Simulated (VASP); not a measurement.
**InSe2: single point with PBEsol**

InSe2:

```
CELL_PARAMETERS angstrom
3.83262 0.00000 0.00000
0.00000 3.83262 0.00000
0.00000 0.00000 9.33914
ATOMIC_POSITIONS crystal
In 0.02763 0.50000 0.70513
In 0.52763 0.00000 0.29487
Se 0.02245 0.50000 0.36700
Se 0.52245 0.00000 0.63300
Se 0.93738 0.00000 0.01542
Se 0.43738 0.50000 0.98458
```

This cell differs from its parent crystal: atoms displaced along several vibrational modes.

```
Program             : VASP 6.6.1
Task                : single point
Functional          : PBEsol
Potentials or basis : VASP PAW PBE potentials, release 64 (In_d, Se)
Cutoff              : 500 eV
k mesh              : 10 × 10 × 4
Occupations         : gaussian, width 0.15 eV
Spin                : no spin polarisation
```

```json
{
  "Pressure": "0.2 GPa",
  "Largest force": "0.140 eV/Å",
  "Band gap on the k mesh": "zero (bands 25 and 26 overlap by 2.16 eV)"
}
```

Forces in eV/Å, atoms in the order of the input:
```
In   0.022  0.000 -0.049
In   0.022  0.000  0.049
Se   0.092  0.000  0.025
Se   0.092  0.000 -0.025
Se  -0.114  0.000 -0.082
Se  -0.114  0.000  0.082
```

Stress tensor (GPa, compression positive):
```
-0.97  0.00  0.00
 0.00  1.03  0.00
 0.00  0.00  0.55
```

Levels at points of the mesh, in eV from the Fermi level:
```csv
k point,band 22,band 23,band 24,band 25,band 26,band 27,band 28,band 29
"(0.00, 0.00, 0.00)",-2.03,-1.82,-1.80,0.09,0.69,2.62,2.83,3.26
"(0.50, 0.00, 0.00)",-1.98,-0.98,-0.98,-0.94,-0.94,1.74,1.74,3.09
"(0.00, 0.50, 0.00)",-1.97,-1.32,-1.32,-0.99,-0.99,2.14,2.14,3.02
"(0.50, 0.50, 0.00)",-3.82,-1.66,-1.66,-1.01,-1.01,2.26,2.26,3.84
"(0.00, 0.00, 0.50)",-1.73,-1.70,-0.89,-0.11,0.73,2.11,2.71,2.82
"(0.50, 0.00, 0.50)",-1.75,-0.99,-0.99,-0.66,-0.66,1.08,1.08,3.65
"(0.00, 0.50, 0.50)",-1.58,-1.11,-1.11,-0.99,-0.99,1.47,1.47,3.53
"(0.50, 0.50, 0.50)",-3.60,-2.20,-2.20,-1.28,-1.28,3.15,3.15,4.78
```

Wall time 8.2 min on 1 thread of Oxide Virtual Turin-like Processor, on a shared host, peak memory 0.45 GiB.

Caveat: the cell differs from its parent crystal (atoms displaced along several vibrational modes); the PAW data sets were made with another functional, which shifts forces and pressure a little; spin-orbit coupling is left out, which moves the levels of the heavy elements.
